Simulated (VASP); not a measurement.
Wanted: the native input for a VASP 6.6.1 run.

```yaml
Task: relaxation of the atoms
Functional: PBE
Potentials_or_basis: VASP PAW PBE potentials, release 64 (Ga_d, N)
Cutoff: 520 eV
k_mesh: 8 × 8 × 1
Occupations: gaussian, width 0.05 eV
Spin: no spin polarisation
Dipole_correction: yes
Further_INCAR_settings: ALGO = Normal; EDIFF = 1e-06; IBRION = 2; EDIFFG = -0.02; NSW = 80
```

The structure of Ga5N4 lies in POSCAR:

```
Ga5N4
1.0
    3.2162589223      0.0000000000      0.0000000000
    0.0000000000      3.2162589223      0.0000000000
    0.0000000000      0.0000000000     24.0969539760
Ga N
5 4
Direct
    0.5000000000      0.5000000000      0.3112426578
    0.0000000000      0.0000000000      0.4056213289
    0.5000000000      0.5000000000      0.5000000000
    0.0000000000      0.0000000000      0.5943786711
    0.5000000000      0.5000000000      0.6887573422
    0.5000000000      0.0000000000      0.3584319933
    0.0000000000      0.5000000000      0.4528106644
    0.5000000000      0.0000000000      0.5471893356
    0.0000000000      0.5000000000      0.6415680067
```

The input as run:

INCAR

```
ALGO = Normal ; DIPOL = 0.5 0.5 0.500
EDIFF = 1E-6 ; EDIFFG = -0.02
ENCUT = 520 ; GGA = PE
IBRION = 2 ; IDIPOL = 3
ISIF = 2 ; ISMEAR = 0
KPAR = 4 ; LASPH = T
LCHARG = F ; LDIPOL = T
LREAL = F ; LWAVE = F
NELM = 60 ; NSW = 80
PREC = Accurate ; SIGMA = 0.05
```

KPOINTS

```
k-points
0
Gamma
  8 8 1
```

Potentials or basis: VASP PAW PBE potentials, release 64 (Ga_d, N).

Run with:

```sh
$ cat potpaw_PBE.64/Ga_d/POTCAR potpaw_PBE.64/N/POTCAR > POTCAR
$ mpirun -np 4 vasp_std > vasp.out
```

It gave:

| Property | Result |
| --- | --- |
| Energy gained by relaxing | 8.0 meV/atom |
| Ionic steps | 13 |
| Largest force after relaxing | 0.007 eV/Å |
| Band gap on the k mesh | zero (an odd number of electrons rules out a gap without spin polarisation) |

Caveat: an odd number of electrons without spin polarisation forces a metal; a magnetic or distorted state may lie lower.

Wall time 5.8 min on 4 MPI ranks on Intel(R) Xeon(R) Platinum 8488C (Sapphire Rapids) (shared host), peak memory 0.4 GiB a rank.
